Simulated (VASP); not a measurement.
# Os (Im-3m) in VASP: notebook, part 2 of 2

VASP 6.6.1. The steps go on from the part before.

## 5. Relaxation of cell and atoms, LDA

Contents of INCAR:

```
PREC = Accurate
ENCUT = 600
EDIFF = 1E-7
ISMEAR = 0
SIGMA = 0.1
LREAL = False
LASPH = True
NELM = 120
ALGO = Normal
ISIF = 3
LWAVE = False
LCHARG = False
GGA = CA
IBRION = 2
NSW = 100
EDIFFG = -0.002
GGA_COMPAT = False
NELMIN = 4
```

Contents of KPOINTS:

```
regular mesh
0
Gamma
  16 16 16
```

Contents of POSCAR:

```
Os
1.0
   -1.5182944859      1.5182944859      1.5182944859
    1.5182944859     -1.5182944859      1.5182944859
    1.5182944859      1.5182944859     -1.5182944859
Os
1
Direct
    0.0000000000      0.0000000000      0.0000000000
```

The run is started by

```
> cat potpaw_LDA.64/Os/POTCAR > POTCAR
> mpirun -np 1 vasp_std > vasp.out
```

Run time: 32 s. Hardware: 1 thread of Intel Xeon 8259CL, shared host; peak memory 0.16 GiB.

It converged, with:

```yaml
Free_energy: -11.7233 eV
Relaxed_volume: 14.19 Å³/atom
Relaxed_cell: a = 2.642 Å, b = 2.642 Å, c = 2.642 Å, α = 109.47°, β = 109.47°, γ = 109.47°
Space_group_after_relaxing_to_0.1_Å: Im-3m (No. 229)
Energy_gained_by_relaxing: 3.3 meV/atom
Ionic_steps: 4
Pressure_after_relaxing: 0.0 GPa
Band_gap_on_the_k_mesh: zero (bands 4 and 5 overlap by 4.58 eV)
```

The path:
| step | energy change (eV) | largest force (eV/Å) | pressure (GPa) | volume (Å³) |
| --- | --- | --- | --- | --- |
| 1 | 0.0000 | 0.0000 | 5.63 | 14.00 |
| 2 | 0.0519 | 0.0000 | -20.12 | 15.02 |
| 3 | -0.0033 | 0.0000 | -0.15 | 14.19 |
| 4 | -0.0033 | 0.0000 | 0.00 | 14.19 |

Final structure:
```xyz
1
Lattice="-1.5251 1.5251 1.5251 1.5251 -1.5251 1.5251 1.5251 1.5251 -1.5251" Properties=species:S:1:pos:R:3 pbc="T T T"
Os    0.0000    0.0000    0.0000
```

Levels at points of the mesh, in eV from the Fermi level:
| k point | band 2 | band 3 | band 4 | band 5 | band 6 | band 7 |
| --- | --- | --- | --- | --- | --- | --- |
| (0.00, 0.00, 0.00) | -3.46 | -3.46 | -3.46 | -0.10 | -0.10 | 16.29 |
| (0.50, 0.00, 0.00) | -5.57 | -0.24 | -0.11 | 0.56 | 3.35 | 9.25 |
| (0.50, 0.50, 0.50) | -7.53 | 2.49 | 2.49 | 2.49 | 8.05 | 8.05 |

Caveat: spin-orbit coupling is left out, which moves the levels of the heavy elements.

## 6. Relaxation of cell and atoms, LDA

This run uses another cell than the first one, of 14.15 Å³/atom.

Contents of INCAR:

```
SYSTEM = Os
ALGO = Normal
EDIFF = 1E-7
EDIFFG = -0.001
ENCUT = 600
GGA_COMPAT = .FALSE.
IBRION = 2
ISIF = 3
ISMEAR = -1
LASPH = .TRUE.
LCHARG = .FALSE.
LREAL = .FALSE.
LWAVE = .FALSE.
NELM = 120
NELMIN = 4
NSW = 80
PREC = Accurate
SIGMA = 0.15
```

Contents of KPOINTS:

```
k-points
0
G
  16 16 16
  0 0 0
```

Contents of POSCAR:

```
Os
1.0
   -1.5235621305      1.5235621305      1.5235621305
    1.5235621305     -1.5235621305      1.5235621305
    1.5235621305      1.5235621305     -1.5235621305
Os
1
Direct
    0.0000000000      0.0000000000      0.0000000000
```

Potentials or basis: VASP PAW LDA potentials, release 64 (Os).

The run is started by

```
> cat potpaw_LDA.64/Os/POTCAR > POTCAR
> mpirun -np 1 vasp_std > vasp.out
```

OUTCAR:

```text
SYSTEM = Os
   EDIFF = 1E-7
   EDIFFG = -0.001
   ENCUT = 600
   IBRION = 2
   ISIF = 3
   ISMEAR = -1
   LASPH = .TRUE.
   LREAL = .FALSE.
   NELM = 120
   NELMIN = 4
   NSW = 80
   PREC = Accurate

 ion  position               nearest neighbor table
   1  0.000  0.000  0.000-

  LATTYP: Found a body centered cubic cell.
 ALAT       =     3.0471242610

  Lattice vectors:

 A1 = (  -1.5235621305,   1.5235621305,   1.5235621305)
 A2 = (   1.5235621305,  -1.5235621305,   1.5235621305)
 A3 = (   1.5235621305,   1.5235621305,  -1.5235621305)

Analysis of symmetry for initial positions (statically):
=====================================================================
 Subroutine PRICEL returns:
 Original cell was already a primitive cell.

 Routine SETGRP: Setting up the symmetry group for a
 body centered cubic supercell.

 Subroutine GETGRP returns: Found 48 space group operations
 (whereof 48 operations were pure point group operations)
 out of a pool of 48 trial point group operations.

The static configuration has the point symmetry O_h .

Analysis of symmetry for dynamics (positions and initial velocities):
=====================================================================
 Subroutine PRICEL returns:
 Original cell was already a primitive cell.

 Routine SETGRP: Setting up the symmetry group for a
 body centered cubic supercell.

 Subroutine GETGRP returns: Found 48 space group operations
 (whereof 48 operations were pure point group operations)
 out of a pool of 48 trial point group operations.

The dynamic configuration has the point symmetry O_h .

 Subroutine INISYM returns: Found 48 space group operations
 (whereof 48 operations are pure point group operations),
 and found     1 'primitive' translations

[... 139 lines left out ...]
  free energy    TOTEN  =       -11.77443140 eV

  energy without entropy =      -11.66676375  energy(sigma->0) =      -11.72059757

------------------------ aborting loop because EDIFF is reached ----------------------------------------

  FORCE on cell =-STRESS in cart. coord.  units (eV):
  Direction    XX          YY          ZZ          XY          YZ          ZX
  --------------------------------------------------------------------------------------
  -------------------------------------------------------------------------------------
  Total        0.1902782      0.1902782      0.1902782      0.0000000      0.0000000     -0.0000000
  in kB       21.5505898     21.5505898     21.5505898      0.0000000      0.0000000     -0.0000000
  external PRESSURE =      21.5505898 kB  Pullay stress =       0.0000000 kB
[... 86 lines left out ...]
  FREE ENERGIE OF THE ION-ELECTRON SYSTEM (eV)
  ---------------------------------------------------
  free  energy   TOTEN  =       -11.7749356175 eV

  energy  without entropy=      -11.6662886053  energy(sigma->0) =      -11.72061211

[... ionic steps 4 to 10 ...]

--------------------------------------- Ionic step       11  -------------------------------------------

 number of electron       8.0000000 magnetization

------------------------ aborting loop because EDIFF is reached ----------------------------------------
[... 65 lines left out ...]
--------------------------------------- Ionic step       13  -------------------------------------------

 number of electron       8.0000000 magnetization

 Free energy of the ion-electron system (eV)
  ---------------------------------------------------
  ext. energy  EPLUGINS =         0.00000000
  ---------------------------------------------------
  free energy    TOTEN  =       -11.77493567 eV

  energy without entropy =      -11.66630335  energy(sigma->0) =      -11.72061951

 E-fermi :   9.4270     XC(G=0): -14.0769

 val. band max:        9.4242334321   @ k =   0.1875   0.1250   0.0000
 cond. band min:       9.4304403994   @ k =  -0.3125   0.3125   0.2500
 fundamental gap:      0.0062069673
 Fermi energy:         9.4270058790

 k-point     1 :       0.0000    0.0000    0.0000
  band No.  band energies     occupation
      1      -1.5837      2.00000
      2       5.9854      2.00000
      3       5.9854      2.00000
      4       5.9854      2.00000
      5       9.3340      1.30042
      6       9.3340      1.30042
      7      25.7169      0.00000
      8      25.7169      0.00000
[... 243 lines left out ...]
 k-point    24 :       0.2500    0.1875    0.0000
  band No.  band energies     occupation
      1       2.5660      2.00000
      2       4.4426      2.00000
      3       5.3900      2.00000
      4       8.7212      1.98207
      5      10.0326      0.03468
      6      12.5120      0.00000
      7      21.4439      0.00000
      8      24.5315      0.00000

 [... further k-points ...]

------------------------ aborting loop because EDIFF is reached ----------------------------------------

  FORCE on cell =-STRESS in cart. coord.  units (eV):
  Direction    XX          YY          ZZ          XY          YZ          ZX
  --------------------------------------------------------------------------------------
  -------------------------------------------------------------------------------------
  Total        0.0007955      0.0007955      0.0007955     -0.0000000     -0.0000000     -0.0000000
  in kB        0.0896217      0.0896217      0.0896217     -0.0000000     -0.0000000     -0.0000000
  external PRESSURE =       0.0896217 kB  Pullay stress =       0.0000000 kB
[... 16 lines left out ...]
  FREE ENERGIE OF THE ION-ELECTRON SYSTEM (eV)
  ---------------------------------------------------
  free  energy   TOTEN  =       -11.7749356704 eV

  energy  without entropy=      -11.6663033470  energy(sigma->0) =      -11.72061951

 reached required accuracy - stopping structural energy minimisation
```

OSZICAR:

```text
N       E                     dE             d eps       ncg     rms          rms(c)
DAV:   1     0.366595464517E+02    0.36660E+02   -0.47065E+03  2360   0.104E+03
DAV:   2    -0.115058973100E+02   -0.48165E+02   -0.46745E+02  2448   0.234E+02
DAV:   3    -0.124652141911E+02   -0.95932E+00   -0.94244E+00  2808   0.327E+01
[... 81 lines left out ...]
       N       E                     dE             d eps       ncg     rms          rms(c)
DAV:   1    -0.117749356721E+02   -0.13561E-07   -0.92772E-08  1160   0.279E-03    0.147E-03
DAV:   2    -0.117749356690E+02    0.30207E-08   -0.80972E-09  1160   0.147E-03    0.171E-04
DAV:   3    -0.117749356692E+02   -0.15422E-09   -0.15997E-09  1160   0.339E-04    0.114E-04
DAV:   4    -0.117749356704E+02   -0.11842E-08   -0.21177E-10  1160   0.166E-04
  13 F= -.11774936E+02 E0= -.11720620E+02  d E =-.257047E-07
```

Run time: 69 s. Hardware: 1 thread of Intel Xeon 8259CL, shared host; peak memory 0.15 GiB.

What came out:

```yaml
Free_energy: -11.7749 eV
Relaxed_volume: 14.22 Å³/atom
Relaxed_cell: a = 2.644 Å, b = 2.644 Å, c = 2.644 Å, α = 109.47°, β = 109.47°, γ = 109.47°
Space_group_after_relaxing_to_0.1_Å: Im-3m (No. 229)
Energy_gained_by_relaxing: 0.5 meV/atom
Ionic_steps: 13
Pressure_after_relaxing: 0.0 GPa
Band_gap_on_the_k_mesh: zero (bands 4 and 5 overlap by 4.57 eV)
```

The path:
```tsv
step	energy change (eV)	largest force (eV/Å)	pressure (GPa)	volume (Å³)
1	0.0000	0.0000	2.16	14.15
2	0.0080	0.0000	-8.38	14.54
3	-0.0005	0.0000	-0.02	14.22
4	-0.0005	0.0000	0.02	14.22
5	-0.0005	0.0000	0.02	14.22
6	-0.0005	0.0000	0.02	14.22
7	-0.0005	0.0000	0.02	14.22
8	-0.0005	0.0000	0.02	14.22
9	-0.0005	0.0000	0.02	14.22
10	-0.0005	0.0000	0.02	14.22
11	-0.0005	0.0000	0.02	14.22
12	-0.0005	0.0000	0.01	14.22
13	-0.0005	0.0000	0.01	14.22
```

Final structure:
```
Os
1.0
    -1.52625    1.52625    1.52625
     1.52625   -1.52625    1.52625
     1.52625    1.52625   -1.52625
Os
1
Cartesian
  -1.5263 1.5263 1.5263
```

Levels at points of the mesh, in eV from the Fermi level:
```tsv
k point	band 1	band 2	band 3	band 4	band 5	band 6	band 7	band 8
(0.00, 0.00, 0.00)	-11.01	-3.44	-3.44	-3.44	-0.09	-0.09	16.29	16.29
(0.50, 0.00, 0.00)	-7.87	-5.55	-0.23	-0.11	0.57	3.35	9.23	12.54
(0.50, 0.50, 0.50)	-7.50	-7.50	2.49	2.49	2.49	8.04	8.04	8.04
```

Caveat: spin-orbit coupling is left out, which moves the levels of the heavy elements.

## 7. Summary

| task | cell | k mesh | smearing | gap on the mesh (eV) | pressure (GPa) | relaxed volume (Å³/atom) |
| --- | --- | --- | --- | --- | --- | --- |
| single point | a = 2.630 Å, angles 109.5°, 1 atom | 8 × 8 × 8 | gaussian 0.1 eV | none | 5.2 | - |
| single point | a = 2.639 Å, angles 109.5°, 1 atom | 16 × 16 × 16 | gaussian 0.1 eV | none | 1.3 | - |
| single point | a = 2.641 Å, angles 109.5°, 1 atom | 16 × 16 × 16 | fermi-dirac 0.15 eV | none | 1.3 | - |
| relaxation of cell and atoms | relaxed from a = 2.630 Å, angles 109.5°, 1 atom | 16 × 16 × 16 | gaussian 0.1 eV | none | 0.0 | 14.19 |
| relaxation of cell and atoms | relaxed from a = 2.639 Å, angles 109.5°, 1 atom | 16 × 16 × 16 | fermi-dirac 0.15 eV | none | 0.0 | 14.22 |

Alike in all rows: level LDA; potentials or basis VASP PAW LDA potentials, release 64 (Os); no spin polarisation; cutoff (eV) 600.

Caveats: some runs use coarse meshes; spin-orbit coupling is left out, which moves the levels of the heavy elements.

Total energies depend on the potentials used, so only differences within one code and one set of settings carry meaning.

The gap in the log of VASP goes by the Fermi energy; the results here count the filled bands.